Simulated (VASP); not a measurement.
Here is a VASP 6.6.1 calculation.

Contents of INCAR:

```
PREC = Accurate
ENCUT = 520
EDIFF = 1E-6
ISMEAR = 0
SIGMA = 0.5
LREAL = Auto
LASPH = True
NELM = 80
ALGO = Fast
ISIF = 2
LWAVE = False
LCHARG = True
LDIPOL = True
IDIPOL = 3
DIPOL = 0.5 0.5 0.500
GGA = PS
LELF = True
LVHAR = True
LVACPOTAV = True
NBANDS = 78
```

Contents of KPOINTS:

```
regular mesh
0
Gamma
  11 8 1
```

Contents of POSCAR:

```
TiC
1.0
    3.0358717261      0.0000000000      0.0000000000
    0.0000000000      4.2933709686      0.0000000000
    0.0000000000      0.0000000000     25.6255510413
Ti C
8 8
Direct
    0.5000000000      0.5000000000      0.2926766331
    0.0000000000      0.0000000000      0.3519118808
    0.5000000000      0.5000000000      0.4111471285
    0.0000000000      0.0000000000      0.4703823762
    0.5000000000      0.5000000000      0.5296176238
    0.0000000000      0.0000000000      0.5888528715
    0.5000000000      0.5000000000      0.6480881192
    0.0000000000      0.0000000000      0.7073233669
    0.5000000000      0.0000000000      0.2926766331
    0.0000000000      0.5000000000      0.3519118808
    0.5000000000      0.0000000000      0.4111471285
    0.0000000000      0.5000000000      0.4703823762
    0.5000000000      0.0000000000      0.5296176238
    0.0000000000      0.5000000000      0.5888528715
    0.5000000000      0.0000000000      0.6480881192
    0.0000000000      0.5000000000      0.7073233669
```

Potentials or basis: VASP PAW PBE potentials, release 64 (Ti_sv, C).

Launch:

```sh
$ cat potpaw_PBE.64/Ti_sv/POTCAR potpaw_PBE.64/C/POTCAR > POTCAR
$ mpirun -np 1 vasp_std > vasp.out
```

(1) Estimate the largest force.

(2) What does it give for the band gap on the k mesh?

Answers

(1) 2.211 eV/Å.

(2) zero (bands 64 and 65 overlap by 0.69 eV).

Caveat: so wide a smearing shifts energies and pressures; the PAW data sets were made with another functional, which shifts forces and pressure a little.

The PBEsol single point behind this (16 atoms in its input) took 78 min of wall time on one MPI rank of virtual AMD Turin. The host was shared with other jobs.
